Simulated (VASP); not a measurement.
Here is a VASP 6.6.1 calculation.

The input POSCAR:

```
ZnSe
1.0
    4.0052217771      0.0000000000      0.0000000000
    0.0000000000      5.6642389575      0.0000000000
    0.0000000000      0.0000000000     20.0052000000
Zn Se
3 3
Direct
    0.2500000000      0.0847549943      0.4206822875
    0.7500000000      0.6646812713      0.4999999991
    0.2500000000      0.0847549969      0.5793177141
    0.7500000000      0.8798601147      0.3928673725
    0.2500000000      0.4060885093      0.5000000001
    0.7500000000      0.8798601134      0.6071326266
```

File INCAR.step1:

```
SYSTEM = ZnSe
PREC = Accurate
ENCUT = 520
ISMEAR = -1
SIGMA = 0.02
LREAL = .False.
LASPH = .True.
NELM = 80
LDIPOL = .True.
IDIPOL = 3
DIPOL = 0.5 0.5 0.500
NBANDS = 36
GGA = PE
ALGO = Normal
EDIFF = 1E-4
LWAVE = .True.
LCHARG = .False.
```

Contents of INCAR.step2:

```
SYSTEM = ZnSe
PREC = Accurate
ENCUT = 520
EDIFF = 1E-6
ISMEAR = -1
SIGMA = 0.02
LREAL = .False.
LASPH = .True.
NELM = 80
ALGO = Normal
ISIF = 2
LWAVE = .False.
LCHARG = .True.
LDIPOL = .True.
IDIPOL = 3
DIPOL = 0.5 0.5 0.500
METAGGA = R2SCAN
LMIXTAU = .True.
LELF = .True.
LVHAR = .True.
LVACPOTAV = .True.
NBANDS = 36
ISTART = 1
```

The input KPOINTS:

```
regular mesh
0
Gamma
  8 6 1
  0 0 0
```

Potentials or basis: VASP PAW PBE potentials, release 64 (Zn, Se).

Launch:

```console
$ cat potpaw_PBE.64/Zn/POTCAR potpaw_PBE.64/Se/POTCAR > POTCAR
$ cp INCAR.step1 INCAR
$ mpirun -np 1 vasp_std > vasp.out
$ cp INCAR.step2 INCAR
$ mpirun -np 1 vasp_std > vasp.out
```

(1) What does it give for the band gap on the k mesh?

(2) Predict the largest force.

Results:

(1) 2.46 eV.

(2) 0.019 eV/Å.

Caveat: the PAW data sets were made with another functional, which shifts forces and pressure a little.

The r2SCAN single point behind this (6 atoms in its input) took 16 min (wall time) on one MPI rank of AMD EPYC 9R45 (Zen 5). The host was shared, so the time is rough.
